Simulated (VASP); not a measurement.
Y, 2 atoms in the cell. The structure is hexagonal, space group P6_3/mmc (No. 194). Conventional cell: a = 3.600 Å, b = 3.600 Å, c = 5.879 Å, α = 90.00°, β = 90.00°, γ = 120.00°. Y (site symmetry -6m2) has 12 Y at 3.60 Å within 4.7 Å. 

```yaml
Program: VASP 6.6.1
Task: relaxation of cell and atoms
Functional: PBE
Potentials_or_basis: VASP PAW PBE potentials, release 64 (Y_sv)
Cutoff: 600 eV
k_mesh: 15 × 15 × 8
Occupations: fermi-dirac, width 0.1 eV
Spin: no spin polarisation
Dipole_correction: no
Further_INCAR_settings: ALGO = Normal; EDIFF = 1e-06; IBRION = 2; EDIFFG = -0.02; NSW = 80; ISIF = 3
```

Potentials or basis: VASP PAW PBE potentials, release 64 (Y_sv).

Launch:

```console
$ cat potpaw_PBE.64/Y_sv/POTCAR > POTCAR
$ mpirun -np 1 vasp_std > vasp.out
```

Hardware: 1 thread of Intel Xeon 8259CL, on a shared host.

**Question.** How long does it take, and how much memory?

**Answer.** Run time: 7.6 min on 1 thread of Intel Xeon 8259CL, on a shared host, peak memory 0.33 GiB. Counts: scf iterations 42, k points 135, ion steps 5.
